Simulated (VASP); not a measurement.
# NbAgCl3 (P6_3/mmc) in VASP: single point with PBE

Aim: the single point of NbAgCl3 with PBE.

All numbers are computed with VASP 6.6.1; they aren't measurements. Logs are shortened: lines on timing, memory, paths and dates and some standing lists are left out, and cuts for length are marked.

**1. The cell of the first run**

The structure is hexagonal, space group P6_3/mmc (No. 194). Conventional cell: a = 6.773 Å, b = 6.773 Å, c = 5.787 Å, α = 90.00°, β = 90.00°, γ = 120.00°. Within 4.5 Å of Nb (site symmetry -6m2) lie 12 Cl at 3.40 to 3.63 Å and 6 Ag at 4.17 Å. Ag (site symmetry -3m) has 6 Cl at 2.24 Å and 2 Ag at 2.89 Å within 3.0 Å. Within 3.0 Å of Cl (site symmetry mm2) lie 2 Ag at 2.24 Å and 2 Cl at 2.97 Å.

**2. Single point, PBE**

Input file INCAR:

```
SYSTEM = NbAgCl3
PREC = Accurate
ENCUT = 500
EDIFF = 1E-6
ISMEAR = 0
SIGMA = 0.1
LREAL = .False.
LASPH = .True.
NELM = 120
ALGO = Normal
ISIF = 2
LWAVE = .False.
LCHARG = .False.
GGA = PE
NBANDS = 56
GGA_COMPAT = .False.
```

Input file KPOINTS:

```
Automatic mesh
0
Gamma
  3 3 4
  0 0 0
```

Input file POSCAR:

```
NbAgCl3
1.0
    6.7730535459      0.0000000000      0.0000000000
   -3.3865267729      5.8656364319      0.0000000000
    0.0000000000      0.0000000000      5.7865697257
Nb Ag Cl
2 2 6
Direct
    0.3333333333      0.6666666667      0.7500000000
    0.6666666667      0.3333333333      0.2500000000
    0.0000000000      0.0000000000      0.5000000000
    0.0000000000      0.0000000000      0.0000000000
    0.1460000000      0.2919999999      0.2500000000
    0.8540000000      0.1460000000      0.7500000000
    0.8540000000      0.7080000001      0.7500000000
    0.1460000000      0.8540000000      0.2500000000
    0.7080000001      0.8540000000      0.2500000000
    0.2919999999      0.1460000000      0.7500000000
```

Potentials or basis: VASP PAW PBE potentials, release 64 (Nb_sv, Ag, Cl).

On the command line:

```console
$ cat potpaw_PBE.64/Nb_sv/POTCAR potpaw_PBE.64/Ag/POTCAR potpaw_PBE.64/Cl/POTCAR > POTCAR
$ mpirun -np 1 vasp_std > vasp.out
```

OUTCAR:

```text
SYSTEM = NbAgCl3
   PREC = Accurate
   ENCUT = 500
   EDIFF = 1E-6
   ISMEAR = 0
   LREAL = .False.
   LASPH = .True.
   NELM = 120
   ISIF = 2
   GGA = PE

 ion  position               nearest neighbor table
   1  0.333  0.667  0.750-
   2  0.667  0.333  0.250-
   3  0.000  0.000  0.500-   5 2.24   7 2.24   9 2.24  10 2.24   6 2.24   8 2.24   4 2.89   4 2.89

   4  0.000  0.000  0.000-   5 2.24   7 2.24   9 2.24  10 2.24   6 2.24   8 2.24   3 2.89   3 2.89

   5  0.146  0.292  0.250-   3 2.24   4 2.24
   6  0.854  0.146  0.750-   3 2.24   4 2.24
   7  0.854  0.708  0.750-   3 2.24   4 2.24
   8  0.146  0.854  0.250-   3 2.24   4 2.24
   9  0.708  0.854  0.250-   3 2.24   4 2.24
  10  0.292  0.146  0.750-   3 2.24   4 2.24

  LATTYP: Found a hexagonal cell.
 ALAT       =     6.7730535459
 C/A-ratio  =     0.8543516874

  Lattice vectors:

 A1 = (   6.7730535459,   0.0000000000,   0.0000000000)
 A2 = (  -3.3865267729,   5.8656364319,   0.0000000000)
 A3 = (   0.0000000000,   0.0000000000,   5.7865697257)

Analysis of symmetry for initial positions (statically):
=====================================================================
 Subroutine PRICEL returns:
 Original cell was already a primitive cell.

 Routine SETGRP: Setting up the symmetry group for a
 hexagonal supercell.

 Subroutine GETGRP returns: Found 24 space group operations
 (whereof 12 operations were pure point group operations)
 out of a pool of 24 trial point group operations.

The static configuration has the point symmetry D_3d.
 The point group associated with its full space group is D_6h.

Analysis of symmetry for dynamics (positions and initial velocities):
=====================================================================
 Subroutine PRICEL returns:
 Original cell was already a primitive cell.

 Routine SETGRP: Setting up the symmetry group for a
 hexagonal supercell.

 Subroutine GETGRP returns: Found 24 space group operations
 (whereof 12 operations were pure point group operations)
 out of a pool of 24 trial point group operations.

The dynamic configuration has the point symmetry D_3d.
 The point group associated with its full space group is D_6h.

 Subroutine INISYM returns: Found 24 space group operations
 (whereof 12 operations are pure point group operations),
 and found     1 'primitive' translations

----------------------------------------------------------------------------------------

                                     Primitive cell

  volume of cell :     229.8904

  direct lattice vectors                    reciprocal lattice vectors
     6.773053546  0.000000000  0.000000000     0.147643894  0.085242242  0.000000000
    -3.386526773  5.865636432  0.000000000     0.000000000  0.170484484  0.000000000
     0.000000000  0.000000000  5.786569726     0.000000000  0.000000000  0.172813955

  length of vectors
     6.773053546  6.773053546  5.786569726     0.170484484  0.170484484  0.172813955

  position of ions in fractional coordinates (direct lattice)
     0.333333333  0.666666667  0.750000000
     0.666666667  0.333333333  0.250000000
     0.000000000  0.000000000  0.500000000
     0.000000000  0.000000000  0.000000000
     0.146000000  0.292000000  0.250000000
     0.854000000  0.146000000  0.750000000
     0.854000000  0.708000000  0.750000000
     0.146000000  0.854000000  0.250000000
     0.708000000  0.854000000  0.250000000
     0.292000000  0.146000000  0.750000000

  ion indices of the primitive-cell ions
   primitive index   ion index
                 1           1
                 2           2
                 3           3
                 4           4
                 5           5
                 6           6
                 7           7
                 8           8
                 9           9
                10          10

----------------------------------------------------------------------------------------

 KPOINTS: Automatic mesh

Automatic generation of k-mesh.
 Grid dimensions read from file:
 generate k-points for:    3    3    4

 Generating k-lattice:

  Cartesian coordinates                     Fractional coordinates (reciprocal lattice)
     0.049214631  0.028414081  0.000000000     0.333333333 -0.000000000  0.000000000
     0.000000000  0.056828161  0.000000000     0.000000000  0.333333333  0.000000000
     0.000000000  0.000000000  0.043203489     0.000000000  0.000000000  0.250000000

  Length of vectors
     0.056828161  0.056828161  0.043203489

  Shift w.r.t. Gamma in fractional coordinates (k-lattice)
     0.000000000  0.000000000  0.000000000

 Subroutine IBZKPT returns following result:
 ===========================================

 Found      9 irreducible k-points:

 Following reciprocal coordinates:
            Coordinates               Weight
  0.000000  0.000000  0.000000      1.000000
  0.333333 -0.000000  0.000000      6.000000
  0.333333  0.333333  0.000000      2.000000
  0.000000  0.000000  0.250000      2.000000
  0.333333 -0.000000  0.250000     12.000000
  0.333333  0.333333  0.250000      4.000000
  0.000000  0.000000  0.500000      1.000000
  0.333333 -0.000000  0.500000      6.000000
  0.333333  0.333333  0.500000      2.000000
   k-points           NKPTS =      9   k-points in BZ     NKDIM =      9   number of bands    NBANDS=     56
   number of dos      NEDOS =    301   number of ions     NIONS =     10
   total plane-waves  NPLWV = 105000
   dimension x,y,z NGX =    50 NGY =   50 NGZ =   42
   dimension x,y,z NGXF=   100 NGYF=  100 NGZF=   84
   ions per type =               2   2   6
   NGX,Y,Z   is equivalent  to a cutoff of  12.27, 12.27, 12.07 a.u.
   NGXF,Y,Z  is equivalent  to a cutoff of  24.55, 24.55, 24.13 a.u.
 SYSTEM =  NbAgCl3
   PREC   = accura    normal or accurate (medium, high low for compatibility)
   ISTART =      0    job   : 0-new  1-cont  2-samecut
   ICHARG =      2    charge: 1-file 2-atom 10-const
   ISPIN  =      1    spin polarized calculation?
   LNONCOLLINEAR =      F non collinear calculations
   LSORBIT =      F    spin-orbit coupling
   LASPH  =      T    aspherical Exc in radial PAW
   ENCUT  =  500.0 eV  36.75 Ry    6.06 a.u.  12.35 12.35 10.55*2*pi/ulx,y,z
   NELM   =    120;   NELMIN=  2; NELMDL= -5     # of ELM steps
   EDIFF  = 0.1E-05   stopping-criterion for ELM
   LREAL  =      F    real-space projection
   EDIFFG = 0.1E-04   stopping-criterion for IOM
   NSW    =      0    number of steps for IOM
   IBRION =     -1    ionic relax: 0-MD 1-quasi-New 2-CG
   NFREE  =      0    steps in history (QN), initial steepest desc. (CG)
   ISIF   =      2    stress and relaxation
   ISYM   =      2    0-nonsym 1-usesym 2-fastsym
   POTIM  = 0.5000    time-step for ionic-motion
   TEBEG  =    0.0;   TEEND  =   0.0 temperature during run
   PSTRESS=    0.0 pullay stress
   NELECT =      90.0000    total number of electrons
   NUPDOWN=      -1.0000    fix difference up-down
   EMIN   =  10.00;   EMAX   =-10.00  energy-range for DOS
   EFERMI =   0.00;   METHOD = LEGACY
   ISMEAR =     0;   SIGMA  =   0.10  broadening in eV -4-tet -1-fermi 0-gaus
   EFERMI_NEDOS =   21; number of points for ismear=-14 and -15
   IALGO  =     38    algorithm
   IMIX   =      4    mixing-type and parameters
     AMIX     =   0.40;   BMIX     =  1.00
     AMIX_MAG =   1.60;   BMIX_MAG =  1.00
  volume/ion in A,a.u.               =      22.99       155.14
  Fermi-wavevector in a.u.,A,eV,Ry     =   1.197610  2.263155 19.514422  1.434270
  Thomas-Fermi vector in A             =   2.333520
   LORBIT       =      0    0 simple, 1 ext, 2 COOP (PROOUT), +10 PAW based schemes
   GGA     = PE    functional components
   LHFCALC =     F    Hartree Fock is set to
   AEXX    =    0.0000 exact exchange contribution
   IVDW    =     0    specifies the selected vdW correction
   LEPSILON=     F    determine dielectric tensor
   LRPA    =     F    only Hartree local field effects (RPA)
 non-spin polarized calculation
 Gauss-broadening in eV      SIGMA  =   0.10
  energy-cutoff  :      500.00
  volume of cell :      229.89
 maximum number of plane-waves:      5866
 NGX is ok and might be reduce to    50

 number of electron      90.0000029 magnetization

 Free energy of the ion-electron system (eV)
  ---------------------------------------------------
  ext. energy  EPLUGINS =         0.00000000
  ---------------------------------------------------
  free energy    TOTEN  =       -22.80388039 eV

  energy without entropy =      -22.64009500  energy(sigma->0) =      -22.72198770

 E-fermi :   5.5817     XC(G=0):  -9.5320

 val. band max:        5.5813626293   @ k =   0.3333  -0.0000   0.2500
 cond. band min:       5.5867370598   @ k =   0.3333  -0.0000   0.0000
 fundamental gap:      0.0053744305
 Fermi energy:         5.5816860172

 k-point     1 :       0.0000    0.0000    0.0000
  band No.  band energies     occupation
      1     -50.4477      2.00000
      2     -50.4476      2.00000
      3     -26.5060      2.00000
      4     -26.5060      2.00000
      5     -26.5045      2.00000
      6     -26.5045      2.00000
[... 48 lines left out ...]
     55       8.3254      0.00000
     56      10.8485      0.00000

 k-point     2 :       0.3333   -0.0000    0.0000
  band No.  band energies     occupation
      1     -50.4477      2.00000
      2     -50.4477      2.00000
      3     -26.5062      2.00000
      4     -26.5059      2.00000
      5     -26.5048      2.00000
      6     -26.5044      2.00000
[... 48 lines left out ...]
     55       9.1735      0.00000
     56       9.5856      0.00000
[... 352 lines left out ...]
     55       9.3801      0.00000
     56       9.3801      0.00000

 k-point     9 :       0.3333    0.3333    0.5000
  band No.  band energies     occupation
      1     -50.4477      2.00000
      2     -50.4477      2.00000
      3     -26.5057      2.00000
      4     -26.5057      2.00000
      5     -26.5053      2.00000
      6     -26.5053      2.00000
[... 48 lines left out ...]
     55       9.5692      0.00000
     56       9.6020      0.00000

------------------------ aborting loop because EDIFF is reached ----------------------------------------

  FORCE on cell =-STRESS in cart. coord.  units (eV):
  Direction    XX          YY          ZZ          XY          YZ          ZX
  --------------------------------------------------------------------------------------
  -------------------------------------------------------------------------------------
  Total       23.9190866     23.9190866     39.3819988      0.0000000      0.0000000      0.0000000
  in kB      166.6995139    166.6995139    274.4653327      0.0000000      0.0000000      0.0000000
  external PRESSURE =     202.6214535 kB  Pullay stress =       0.0000000 kB

 VOLUME and BASIS-vectors are now :
 -----------------------------------------------------------------------------
  energy-cutoff  :      500.00
  volume of cell :      229.89
      direct lattice vectors                 reciprocal lattice vectors
     6.773053546  0.000000000  0.000000000     0.147643894  0.085242242  0.000000000
    -3.386526773  5.865636432  0.000000000     0.000000000  0.170484484  0.000000000
     0.000000000  0.000000000  5.786569726     0.000000000  0.000000000  0.172813955

 POSITION                                       TOTAL-FORCE (eV/Angst)
 -----------------------------------------------------------------------------------
     -0.00000      3.91042      4.33993         0.000000      0.000000      0.000000
      3.38653      1.95521      1.44664         0.000000     -0.000000      0.000000
      0.00000      0.00000      2.89328         0.000000      0.000000      0.000000
      0.00000      0.00000      0.00000         0.000000      0.000000      0.000000
      0.00000      1.71277      1.44664         0.000000      7.103781     -0.000000
      5.28975      0.85638      4.33993        -6.152055      3.551891     -0.000000
      3.38653      4.15287      4.33993        -0.000000     -7.103781      0.000000
     -1.90323      5.00925      1.44664         6.152055     -3.551891     -0.000000
      1.90323      5.00925      1.44664        -6.152055     -3.551891      0.000000
      1.48330      0.85638      4.33993         6.152055      3.551891     -0.000000
 -----------------------------------------------------------------------------------
    total drift:                               -0.000001      0.000001     -0.000000

  FREE ENERGIE OF THE ION-ELECTRON SYSTEM (eV)
  ---------------------------------------------------
  free  energy   TOTEN  =       -22.8038803902 eV

  energy  without entropy=      -22.6400950020  energy(sigma->0) =      -22.72198770
```

It took 3.3 min on 1 thread of Intel Xeon 8481C, shared host; peak memory 0.37 GiB.

Results:

```
Free energy            : -22.8039 eV
Pressure               : 20.3 GPa
Largest force          : 7.104 eV/Å
Band gap on the k mesh : zero (bands 45 and 46 overlap by 0.33 eV)
```

Forces in eV/Å, atoms in the order of the input:
```
Nb   0.000  0.000  0.000
Nb   0.000  0.000  0.000
Ag   0.000  0.000  0.000
Ag   0.000  0.000  0.000
Cl   0.000  7.104  0.000
Cl  -6.152  3.552  0.000
Cl   0.000 -7.104  0.000
Cl   6.152 -3.552  0.000
Cl  -6.152 -3.552  0.000
Cl   6.152  3.552  0.000
```

Caveat: the stress differs along the axes, from 17 to 27 GPa; forces of over 1 eV/Å act on the atoms, so gaps and moduli don't describe the material at rest.
